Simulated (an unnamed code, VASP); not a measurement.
# Two plane-wave programs on As

Contents of POSCAR:

```
As
1.0
   -1.6725360748      1.6725360748      1.6725360748
    1.6725360748     -1.6725360748      1.6725360748
    1.6725360748      1.6725360748     -1.6725360748
As
1
Direct
    0.0000000000      0.0000000000      0.0000000000
```

INCAR.step1

```
ALGO = Normal
EDIFF = 1E-4
ENCUT = 600
GGA = PE
ISMEAR = 0
LASPH = True
LCHARG = False
LREAL = False
LWAVE = True
NELM = 100
PREC = Accurate
SIGMA = 0.1
```

Contents of INCAR.step2:

```
ALGO = Normal
EDIFF = 1E-6
EDIFFG = -0.01
ENCUT = 600
IBRION = 2
ISIF = 3
ISMEAR = 0
ISTART = 1
LASPH = True
LCHARG = False
LMIXTAU = True
LREAL = False
LWAVE = False
METAGGA = R2SCAN
NELM = 100
NSW = 100
PREC = Accurate
SIGMA = 0.1
```

File KPOINTS:

```
k-points
0
Gamma
  18 18 18
```

Input for the unnamed code:

```yaml
crystal:
  lattice:
    - [-1.6725360748, 1.6725360748, 1.6725360748]
    - [1.6725360748, -1.6725360748, 1.6725360748]
    - [1.6725360748, 1.6725360748, -1.6725360748]
  atoms:
    - { symbol: As, position: [0.0, 0.0, 0.0] }
basis:
  ecutwfc: 500
kpoints:
  mp_grid: { grid: [18, 18, 18] }
hamiltonian:
  xc: r2scan
scf:
  occupations: { method: gaussian, width: 0.1 }
output:
  forces: true
  stress: true
  eigenvalues: true
relax:
  adjacent_minimum: "off"
  f_tol: 0.01
  max_steps: 80
  cell: { stress_tol: 0.05 }
```

Alike in both runs: task relaxation of cell and atoms; functional r2SCAN; k mesh 18 × 18 × 18; occupations gaussian, width 0.1 eV; no spin polarisation.

```csv
,VASP,unnamed code
version,VASP 6.6.1,unnamed code
potentials or method,"VASP PAW PBE potentials, release 64 (As)","scalar-relativistic, plane waves, PAW"
plane-wave cutoff (eV),600,500
valence electrons in the cell,5,15
```

VASP gave:

```
gap on the k mesh at the Fermi level, each at its own relaxed structure (eV)  : none
relaxed volume (Å³/atom)                                                      : 18.75
relaxed length of the cell vector where the two differ most in proportion (Å) : 2.899
```

**Question.** Which values does the unnamed code return?

**Answer.** gap on the k mesh at the Fermi level, each at its own relaxed structure (eV): none; relaxed volume (Å³/atom): 18.78; relaxed length of the cell vector where the two differ most in proportion (Å): 2.900.

VASP's potentials were made for PBE, not for r2SCAN. A gap of «none» marks a metal or a gap that the smearing closes. VASP's potentials hold 5 valence electrons a cell and the unnamed code's 15, so a difference there can come from the potentials and not from the codes.
